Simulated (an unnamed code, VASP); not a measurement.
**C5F: VASP beside the unnamed code**

```
CELL_PARAMETERS angstrom
2.52549 0.00000 0.00000
-1.26275 2.18714 0.00000
0.00000 0.00000 25.28372
ATOMIC_POSITIONS crystal
C 0.00000 0.00000 0.32669
C 0.66667 0.33333 0.34708
C 0.66667 0.33333 0.40825
C 0.33333 0.66667 0.42864
C 0.33333 0.66667 0.48981
C 0.00000 0.00000 0.51020
C 0.00000 0.00000 0.57136
C 0.66667 0.33333 0.59175
C 0.66667 0.33333 0.65292
C 0.33333 0.66667 0.67331
F 0.33333 0.66667 0.72314
F 0.00000 0.00000 0.27686
```

Alike in both runs: task single point; functional PBE; k mesh 12 × 12 × 1; occupations gaussian, width 0.03 eV; no spin polarisation.

|  | VASP | unnamed code |
| --- | --- | --- |
| version | VASP 6.6.1 | unnamed code |
| potentials or method | VASP PAW PBE potentials, release 64 (C, F) | scalar-relativistic, plane waves, PAW |
| plane-wave cutoff (eV) | 520 | 420 |
| valence electrons in the cell | 54 | 54 |

The unnamed code gave:

* gap on the k mesh at the Fermi level (eV): 4.50
* least direct gap on the mesh (eV): 4.85
* rms of the force components (eV/Å): 1.826

Q: Which values does VASP return?

A: gap on the k mesh at the Fermi level (eV): 4.49; least direct gap on the mesh (eV): 4.84; rms of the force components (eV/Å): 2.028.

Atom by atom the forces differ by 0.204 eV/Å (rms over components). The unnamed code's warnings: structure snapped to symmetry.

Cost of the runs:

|  | VASP | unnamed code |
| --- | --- | --- |
| wall time | not given | 3.4 s |
| run on | 1 core | 2 threads |
| processor | AMD EPYC 7R43 (Zen 3) | Intel Xeon 6975P-C (Granite Rapids) |
| launch command | `mpirun -np 1 vasp_std > vasp.out` | `dft run input.yaml --threads 2 --pin off --max-ram 5120MiB --backend cpu --events-out ev --progress --plain --runs-dir out` |

Each time is that of a single run on a host shared with other jobs, which can slow it. A run may also have computed things that aren't shown. The unnamed code was a development build.
